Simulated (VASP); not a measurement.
Wanted: the native input for a VASP 6.6.1 run.

| Property | Result |
| --- | --- |
| Task | single point |
| Functional | revPBE |
| Dispersion | D3(BJ) |
| Potentials or basis | VASP PAW PBE potentials, release 64 (S, Zr_sv) |
| Cutoff | 400 eV |
| k mesh | 12 × 12 × 1 |
| Occupations | gaussian, width 0.04 eV |
| Spin | no spin polarisation |
| Dipole correction | yes |
| Further INCAR settings | ALGO = Normal; EDIFF = 1e-06; NBANDS = 19; NELMDL = -8 |

The structure of ZrS2 (d.a) lies in POSCAR:

```
ZrS2
1.0
    3.6877910595      0.0000000000      0.0000000000
   -1.8438955297      3.1937207413      0.0000000000
    0.0000000000      0.0000000000     24.2600000000
S Zr
2 1
Direct
    0.3333333333      0.6666666667      0.3193743760
    0.6666666667      0.3333333333      0.4379594899
    0.0000000000      0.0000000000      0.3787890659
```

These files were run (other wordings do the same):

INCAR

```
PREC     = Accurate       # precision mode
ENCUT    = 400            # plane-wave cutoff, eV
EDIFF    = 1E-6           # SCF threshold, eV
ISMEAR   = 0              # smearing method
SIGMA    = 0.04           # smearing width, eV
LREAL    = F              # projectors in reciprocal space
LASPH    = T              # aspherical terms in the spheres
NELM     = 120            # most SCF steps
ALGO     = Normal         # electronic algorithm
ISIF     = 2              # what is computed and relaxed
LWAVE    = F              # write WAVECAR
LCHARG   = F              # write CHGCAR
LDIPOL   = T            
IDIPOL   = 3            
DIPOL    = 0.5 0.5 0.379
GGA      = RE             # functional
IVDW     = 12             # dispersion correction
NBANDS   = 19             # bands
GGA_COMPAT= F            
NELMDL   = -8
```

KPOINTS

```
Automatic mesh
0
Gamma
  12 12 1
```

Potentials or basis: VASP PAW PBE potentials, release 64 (S, Zr_sv).

Command:

```console
$ cat potpaw_PBE.64/S/POTCAR potpaw_PBE.64/Zr_sv/POTCAR > POTCAR
$ mpirun -np 1 vasp_std > vasp.out
```

Results of the run:

```json
{"Largest force": "0.088 eV/Å", "Band gap on the k mesh": "1.27 eV, indirect (least direct gap 1.73 eV)", "Dispersion energy per atom": "-0.475 eV"}
```

Caveat: the PAW data sets were made with another functional, which shifts forces and pressure a little.

Run time: 3.9 min on 1 thread of Intel Xeon 8259CL, on a shared host, peak memory 0.32 GiB.
